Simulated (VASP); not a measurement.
# As (Cmce) in VASP: phonons with r2SCAN+D3(BJ)

Aim: the phonons of As with r2SCAN+D3(BJ).

Program: VASP 6.6.1. These are calculated values, not measurements. Logs are shortened: lines on timing, memory, paths and dates and some standing lists are left out, and cuts for length are marked.

### Step 1. The cell of the first run

It takes space group Cmce (No. 64, orthorhombic). The conventional cell has a = 3.647 Å, b = 11.092 Å, c = 4.624 Å, α = 90.00°, β = 90.00°, γ = 90.00°. As (site symmetry m) has 3 As at 2.47 Å within 3.3 Å.

### Step 2. Phonons, r2SCAN+D3(BJ)

Input file INCAR:

```
SYSTEM = As
PREC     = Accurate       ! precision mode
ENCUT    = 520            ! plane-wave cutoff, eV
EDIFF    = 1E-8           ! SCF threshold, eV
ISMEAR   = 0              ! smearing method
SIGMA    = 0.1            ! smearing width, eV
LREAL    = .FALSE.        ! projectors in reciprocal space
LASPH    = .TRUE.         ! aspherical terms in the spheres
NELM     = 60             ! most SCF steps
ALGO     = Normal         ! electronic algorithm
ISIF     = 2              ! what is computed and relaxed
LWAVE    = .FALSE.        ! write WAVECAR
LCHARG   = .FALSE.        ! write CHGCAR
METAGGA  = R2SCAN         ! meta-GGA
LMIXTAU  = .TRUE.       
IVDW     = 12             ! dispersion correction
VDW_S6   = 1.0          
VDW_S8   = 0.78981345   
VDW_A1   = 0.49484001   
VDW_A2   = 5.73083694   
NBANDS   = 18             ! bands
IBRION   = 6              ! ionic algorithm
NFREE    = 2            
POTIM    = 0.015          ! step
NSW      = 1              ! ionic steps
KPAR     = 4
```

Input file KPOINTS:

```
regular mesh
0
G
  12 12 10
  0 0 0
```

Input file POSCAR:

```
As
1.0
    1.8234916357     -5.5460818527      0.0000000000
    1.8234916357      5.5460818527      0.0000000000
    0.0000000000      0.0000000000      4.6237918748
As
4
Direct
    0.1074566040      0.8925433960      0.0699465079
    0.6074566040      0.3925433960      0.4300534921
    0.8925433960      0.1074566040      0.9300534921
    0.3925433960      0.6074566040      0.5699465079
```

Potentials or basis: VASP PAW PBE potentials, release 64 (As).

Command:

```console
> cat potpaw_PBE.64/As/POTCAR > POTCAR
> mpirun -np 4 vasp_std > vasp.out
```

OUTCAR:

```text
SYSTEM = As
   PREC = Accurate
   ENCUT = 520
   EDIFF = 1E-8
   ISMEAR = 0
   LREAL = .FALSE.
   LASPH = .TRUE.
   NELM = 60
   ISIF = 2
   METAGGA = R2SCAN
   IVDW = 12
   IBRION = 6
   NFREE = 2
   POTIM = 0.015
   NSW = 1
 IVDW          = 12

 ion  position               nearest neighbor table
   1  0.107  0.893  0.070-   2 2.47   2 2.47   3 2.47
   2  0.607  0.393  0.430-   1 2.47   1 2.47   4 2.47
   3  0.893  0.107  0.930-   4 2.47   4 2.47   1 2.47
   4  0.393  0.607  0.570-   3 2.47   3 2.47   2 2.47

  LATTYP: Found a base centered orthorhombic cell.
 ALAT       =     3.6469832714
 B/A-ratio  =     3.0414627323
 C/A-ratio  =     1.2678401656

  Lattice vectors:

 A1 = (   1.8234916357,  -5.5460818527,   0.0000000000)
 A2 = (   1.8234916357,   5.5460818527,   0.0000000000)
 A3 = (   0.0000000000,   0.0000000000,   4.6237918748)

Analysis of symmetry for initial positions (statically):
=====================================================================
 Subroutine PRICEL returns:
 Original cell was already a primitive cell.

 Routine SETGRP: Setting up the symmetry group for a
 base centered orthorhombic supercell.

 Subroutine GETGRP returns: Found  8 space group operations
 (whereof  4 operations were pure point group operations)
 out of a pool of  8 trial point group operations.

The static configuration has the point symmetry C_2h.
 The point group associated with its full space group is D_2h.

Analysis of symmetry for dynamics (positions and initial velocities):
=====================================================================
 Subroutine PRICEL returns:
 Original cell was already a primitive cell.

 Routine SETGRP: Setting up the symmetry group for a
 base centered orthorhombic supercell.

 Subroutine GETGRP returns: Found  8 space group operations
 (whereof  4 operations were pure point group operations)
 out of a pool of  8 trial point group operations.

The dynamic configuration has the point symmetry C_2h.
 The point group associated with its full space group is D_2h.

 Subroutine INISYM returns: Found  8 space group operations
 (whereof  4 operations are pure point group operations),
 and found     1 'primitive' translations

----------------------------------------------------------------------------------------

                                     Primitive cell

  volume of cell :      93.5230

  direct lattice vectors                    reciprocal lattice vectors
     1.823491636 -5.546081853  0.000000000     0.274199229 -0.090153736  0.000000000
     1.823491636  5.546081853  0.000000000     0.274199229  0.090153736  0.000000000
     0.000000000  0.000000000  4.623791875     0.000000000  0.000000000  0.216272710

  length of vectors
     5.838162867  5.838162867  4.623791875     0.288639764  0.288639764  0.216272710

  position of ions in fractional coordinates (direct lattice)
     0.107456604  0.892543396  0.069946508
     0.607456604  0.392543396  0.430053492
     0.892543396  0.107456604  0.930053492
     0.392543396  0.607456604  0.569946508

  ion indices of the primitive-cell ions
   primitive index   ion index
                 1           1
                 2           2
                 3           3
                 4           4

----------------------------------------------------------------------------------------

 KPOINTS: regular mesh

Automatic generation of k-mesh.
 Grid dimensions read from file:
 generate k-points for:   12   12   10

 Generating k-lattice:

  Cartesian coordinates                     Fractional coordinates (reciprocal lattice)
     0.022849936 -0.007512811  0.000000000     0.083333333 -0.000000000  0.000000000
     0.022849936  0.007512811  0.000000000    -0.000000000  0.083333333  0.000000000
[... 57 lines left out ...]
   NELM   =     60;   NELMIN=  2; NELMDL= -5     # of ELM steps
   EDIFF  = 0.1E-07   stopping-criterion for ELM
   LREAL  =      F    real-space projection
   EDIFFG = 0.1E-06   stopping-criterion for IOM
   NSW    =     85    number of steps for IOM
   IBRION =      6    ionic relax: 0-MD 1-quasi-New 2-CG
   NFREE  =      2    steps in history (QN), initial steepest desc. (CG)
   ISIF   =      2    stress and relaxation
   ISYM   =      2    0-nonsym 1-usesym 2-fastsym
   POTIM  = 0.0150    time-step for ionic-motion
   TEBEG  =    0.0;   TEEND  =   0.0 temperature during run
   PSTRESS=    0.0 pullay stress
   NELECT =      20.0000    total number of electrons
   NUPDOWN=      -1.0000    fix difference up-down
   EMIN   =  10.00;   EMAX   =-10.00  energy-range for DOS
   EFERMI =   0.00;   METHOD = LEGACY
   ISMEAR =     0;   SIGMA  =   0.10  broadening in eV -4-tet -1-fermi 0-gaus
   EFERMI_NEDOS =   21; number of points for ismear=-14 and -15
   IALGO  =     38    algorithm
   IMIX   =      4    mixing-type and parameters
     AMIX     =   0.40;   BMIX     =  1.00
     AMIX_MAG =   1.60;   BMIX_MAG =  1.00
  volume/ion in A,a.u.               =      23.38       157.78
  Fermi-wavevector in a.u.,A,eV,Ry     =   0.978991  1.850025 13.040143  0.958423
  Thomas-Fermi vector in A             =   2.109810
   LORBIT       =      0    0 simple, 1 ext, 2 COOP (PROOUT), +10 PAW based schemes
   METAGGA = R2SCAN    functional components
   LHFCALC =     F    Hartree Fock is set to
   AEXX    =    0.0000 exact exchange contribution
   IVDW    =    12    specifies the selected vdW correction
   LEPSILON=     F    determine dielectric tensor
   LRPA    =     F    only Hartree local field effects (RPA)
 finite differences with symmetry
 non-spin polarized calculation
 Gauss-broadening in eV      SIGMA  =   0.10
  energy-cutoff  :      520.00
  volume of cell :       93.52
 maximum number of plane-waves:      2545
 NGX is ok and might be reduce to    48

--------------------------------------- Ionic step        1  -------------------------------------------

 number of electron      20.0000000 magnetization

 Free energy of the ion-electron system (eV)
  ---------------------------------------------------
  ext. energy  EPLUGINS =         0.00000000
  ---------------------------------------------------
  free energy    TOTEN  =       -58.80928590 eV

  energy without entropy =      -58.80914080  energy(sigma->0) =      -58.80921335

------------------------ aborting loop because EDIFF is reached ----------------------------------------

 Edisp (eV)   -0.71891

 E8    (eV) :    -0.2337
[... 243 lines left out ...]
--------------------------------------- Ionic step        7  -------------------------------------------

 number of electron      20.0000000 magnetization

 Free energy of the ion-electron system (eV)
  ---------------------------------------------------
  ext. energy  EPLUGINS =         0.00000000
  ---------------------------------------------------
  free energy    TOTEN  =       -58.80856410 eV

  energy without entropy =      -58.80842836  energy(sigma->0) =      -58.80849623

 E-fermi :   4.4120     XC(G=0):  -9.9052

 val. band max:        4.3775903227   @ k =   0.5000   0.5000   0.0000
 cond. band min:       4.4178829545   @ k =   0.5000   0.5000   0.0000
 fundamental gap:      0.0402926318
 Fermi energy:         4.4119606525

 k-point     1 :       0.0000    0.0000    0.0000
  band No.  band energies     occupation
      1     -11.1134      2.00000
      2      -8.3681      2.00000
      3      -5.6921      2.00000
      4      -1.9726      2.00000
      5      -1.8299      2.00000
      6       0.0357      2.00000
[... 481 lines left out ...]
      5      -0.6681      2.00000
      6      -0.2417      2.00000
[... 10 lines left out ...]
     17      10.7530      0.00000
     18      11.4950      0.00000

 [... further k-points ...]

------------------------ aborting loop because EDIFF is reached ----------------------------------------

 Edisp (eV)   -0.71887

 E8    (eV) :    -0.2337
[... 27 lines left out ...]
  FREE ENERGIE OF THE ION-ELECTRON SYSTEM (eV)
  ---------------------------------------------------
  free  energy   TOTEN  =       -59.5274367677 eV

  energy  without entropy=      -59.5273010306  energy(sigma->0) =      -59.52736890

 INTERNAL STRAIN TENSORS FROM DISPLACED ATOMS
 ============================================

 INTERNAL STRAIN TENSOR FOR ION    1 for displacements in x,y,z  (eV/Angst):
          X           Y           Z          XY          YZ          ZX
  --------------------------------------------------------------------------------
  x     0.00000     0.00000     0.00000     3.25632     0.00000     9.90261
  y     1.64173    15.02738     1.90969     0.00000     0.66213     0.00000
  z     4.93901    -2.08455    13.09396     0.00000     4.42675     0.00000

 INTERNAL STRAIN TENSOR FOR ION    4 for displacements in x,y,z  (eV/Angst):
          X           Y           Z          XY          YZ          ZX
  --------------------------------------------------------------------------------
  x     0.00000     0.00000     0.00000    -3.25632     0.00000     9.90261
  y    -1.64173   -15.02738    -1.90969     0.00000     0.66213     0.00000
  z     4.93901    -2.08455    13.09396     0.00000    -4.42675     0.00000

 Eigenvectors and eigenvalues of the dynamical matrix
 ----------------------------------------------------

   1 f  =    8.173049 THz    51.352784 2PiTHz  272.623586 cm-1    33.801002 meV
             X         Y         Z           dx          dy          dz
      1.823492  4.354156  0.323418    -0.000000    0.000007   -0.500000
      1.823492 -1.191926  1.988478    -0.000000    0.000007    0.500000
      1.823492 -4.354156  4.300374    -0.000000    0.000007   -0.500000
      1.823492  1.191926  2.635314     0.000000    0.000007    0.500000
[... 57 lines left out ...]
  10 f  =    0.000000 THz     0.000000 2PiTHz    0.000002 cm-1     0.000000 meV
             X         Y         Z           dx          dy          dz
      1.823492  4.354156  0.323418     0.500000   -0.000000    0.000000
      1.823492 -1.191926  1.988478     0.500000   -0.000000    0.000000
      1.823492 -4.354156  4.300374     0.500000   -0.000000    0.000000
      1.823492  1.191926  2.635314     0.500000   -0.000000    0.000000

  11 f/i=    0.000117 THz     0.000733 2PiTHz    0.003891 cm-1     0.000482 meV
             X         Y         Z           dx          dy          dz
      1.823492  4.354156  0.323418     0.000000    0.500000    0.000007
      1.823492 -1.191926  1.988478     0.000000    0.500000   -0.000007
      1.823492 -4.354156  4.300374     0.000000    0.500000    0.000007
      1.823492  1.191926  2.635314     0.000000    0.500000   -0.000007

  12 f/i=    0.000686 THz     0.004309 2PiTHz    0.022874 cm-1     0.002836 meV
             X         Y         Z           dx          dy          dz
      1.823492  4.354156  0.323418     0.000000   -0.000207   -0.500000
      1.823492 -1.191926  1.988478     0.000000    0.000207   -0.500000
      1.823492 -4.354156  4.300374     0.000000   -0.000207   -0.500000
      1.823492  1.191926  2.635314     0.000000    0.000207   -0.500000

 ELASTIC MODULI CONTR FROM IONIC RELAXATION (kBar)
 Direction    XX          YY          ZZ          XY          YZ          ZX
 --------------------------------------------------------------------------------
 XX        -110.8294   -112.0015   -269.1508     -0.0000     -0.0000      0.0000
 YY        -112.0015  -1090.7806   -120.0911     -0.0000     -0.0000      0.0000
 ZZ        -269.1508   -120.0911   -677.2414     -0.0000     -0.0000      0.0000
 XY          -0.0000     -0.0000     -0.0000   -258.2699      0.0000      0.0000
 YZ          -0.0000     -0.0000     -0.0000      0.0000   -331.6497     -0.0000
 ZX           0.0000      0.0000      0.0000      0.0000     -0.0000   -449.5525
 --------------------------------------------------------------------------------
```

Wall time 43 min (4 MPI ranks of Intel Xeon 6975P-C (Granite Rapids), shared host); peak memory 1.6 GiB.

What came out:

* Highest phonon frequency at Γ: 273 cm⁻¹
* Dispersion energy per atom: -0.180 eV

Phonon frequencies in cm⁻¹ (negative: imaginary):
| q point | frequencies |
| --- | --- |
| (0.000, 0.000, 0.000) | 0 0 0 55 101 120 223 231 233 254 263 273 |
